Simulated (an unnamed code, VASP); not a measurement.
## Two plane-wave programs on AlNi3

The input INCAR:

```
SYSTEM = AlNi3
PREC = Accurate
ENCUT = 600
EDIFF = 1E-6
ISMEAR = -1
SIGMA = 0.1
LREAL = .False.
LASPH = .True.
NELM = 200
ALGO = Normal
ISIF = 2
LWAVE = .False.
LCHARG = .False.
ISPIN = 2
MAGMOM = 0 1 1 1
LORBIT = 11
LMAXMIX = 4
GGA = PE
NBANDS = 28
GGA_COMPAT = .False.
```

Contents of KPOINTS:

```
regular mesh
0
Gamma
  6 6 6
  0 0 0
```

The input POSCAR:

```
AlNi3
1.0
    3.5230547300      0.0000000000      0.0000000000
    0.0000000000      3.5230547300      0.0000000000
    0.0000000000      0.0000000000      3.5230547300
Al Ni
1 3
Direct
    0.0000000000      0.0000000000      0.0000000000
    0.0000000000      0.5000000000      0.5000000000
    0.5000000000      0.0000000000      0.5000000000
    0.5000000000      0.5000000000      0.0000000000
```

Input for the unnamed code:

```yaml
crystal:
  lattice:
    - [3.52305473, 0.0, 0.0]
    - [0.0, 3.52305473, 0.0]
    - [0.0, 0.0, 3.52305473]
  atoms:
    - { symbol: Al, position: [0.0, 0.0, 0.0] }
    - { symbol: Ni, position: [0.0, 0.5, 0.5] }
    - { symbol: Ni, position: [0.5, 0.0, 0.5] }
    - { symbol: Ni, position: [0.5, 0.5, 0.0] }
kpoints:
  mp_grid:
    grid: [6, 6, 6]
  band_path:
    path:
      - [0.0, 0.0, 0.0]
      - [0.0, 0.5, 0.0]
      - [0.5, 0.5, 0.0]
      - [0.0, 0.0, 0.0]
      - [0.5, 0.5, 0.5]
      - [0.0, 0.5, 0.0]
    npoints: 8
hamiltonian:
  xc: pbe
  pseudopotentials:
    kind: paw
magnetization:
  spin_polarized: true
  per_species:
    Ni: 1.0
scf:
  n_extra_bands: 6
  occupations:
    method: fermi_dirac
    width: 0.1
```

Alike in both runs: task single point; functional PBE; k mesh 6 × 6 × 6; occupations fermi-dirac, width 0.1 eV; collinear spin.

|  | VASP | unnamed code |
| --- | --- | --- |
| version | VASP 6.6.1 | unnamed code |
| potentials or method | VASP PAW PBE potentials, release 64 (Al, Ni), cutoff 600 eV | plane waves, PAW |
| valence electrons in the cell | 33 | 57 |

|  | VASP | unnamed code | unnamed code less VASP |
| --- | --- | --- | --- |
| gap on the k mesh at the Fermi level (eV) | none | none | - |
| net moment per atom (μB) | 0.06 | 0.07 | +0.008 |
| size of the moment on the site where the two differ most (μB) | 0.08 | 0.10 | +0.016 |

Site moments also hang on the region over which each program counts them. A gap of «none» marks a metal or a gap that the smearing closes. With one functional, cell and mesh, what is left measures potentials, basis and numerics. VASP's potentials hold 33 valence electrons a cell and the unnamed code's 57, so a difference there can come from the potentials and not from the codes. The unnamed code's warnings: moment headroom below auto, seeded moment not kept.
